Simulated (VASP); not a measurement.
Crystal: Si2N.

```xyz
3
Lattice="4.1428 0.0000 0.0000 -2.0714 3.5878 0.0000 0.0000 0.0000 3.3662" Properties=species:S:1:pos:R:3 pbc="T T T"
Si    0.0000    2.3919    0.0000
Si    2.0714    1.1959    0.0000
N     0.0000    0.0000    0.0000
```

The cell was generated, and may not be a known phase.

* Program: VASP 6.6.1
* Task: relaxation of cell and atoms
* Functional: PBE
* Potentials or basis: VASP PAW PBE potentials, release 64 (Si, N)
* Cutoff: 600 eV
* k mesh: 6 × 6 × 6
* Occupations: gaussian, width 0.2 eV
* Spin: no spin polarisation

At the start: pressure -10.7 GPa; volume 16.68 Å³/atom.

How do energy, volume and symmetry change on relaxing?

Over 12 steps the energy falls by 236.9 meV/atom and the volume is 12.23 Å³/atom (-26.7 %); space group P6/mmm (No. 191, to 0.1 Å) before and after.

The path:
| step | energy change (eV) | largest force (eV/Å) | pressure (GPa) | volume (Å³) |
| --- | --- | --- | --- | --- |
| 1 | 0.0000 | 0.0000 | -10.67 | 50.03 |
| 2 | -0.2232 | 0.0000 | 2.55 | 42.41 |
| 3 | -0.2418 | 0.0000 | -1.10 | 43.84 |
| 4 | -0.3859 | 0.0000 | 0.11 | 41.19 |
| 5 | -0.4622 | 0.0000 | 2.17 | 39.03 |
| 6 | -0.5701 | 0.0000 | 10.82 | 34.75 |
| 7 | -0.6508 | 0.0000 | 8.79 | 34.66 |
| 8 | -0.6592 | 0.0000 | 8.46 | 34.61 |
| 9 | -0.6600 | 0.0000 | 8.40 | 34.59 |
| 10 | -0.6922 | 0.0000 | 4.93 | 35.39 |
| 11 | -0.7102 | 0.0000 | -0.59 | 36.91 |
| 12 | -0.7107 | 0.0000 | 0.12 | 36.70 |

Final structure:
```cif
data_structure
_symmetry_space_group_name_H-M 'P 1'
_symmetry_Int_Tables_number 1
_cell_length_a 4.0563
_cell_length_b 4.0563
_cell_length_c 2.5755
_cell_angle_alpha 90.000
_cell_angle_beta 90.000
_cell_angle_gamma 120.000
_cell_volume 36.70
loop_
_atom_site_label
_atom_site_type_symbol
_atom_site_fract_x
_atom_site_fract_y
_atom_site_fract_z
_atom_site_occupancy
Si1 Si 0.33333 0.66667 0.00000 1
Si2 Si 0.66667 0.33333 0.00000 1
N1 N 0.00000 0.00000 0.00000 1
```

Caveat: the volume moved by over 15 % at a fixed basis, so the end points are rough; an odd number of electrons without spin polarisation forces a metal; a magnetic or distorted state may lie lower.

Cost: the PBE cell relaxation behind this (3 atoms in its input) took 2 min of wall time on one MPI rank of Intel Xeon 8481C. Command: `mpirun -np 1 vasp_std > vasp.out`. The host was shared, so the time is rough.
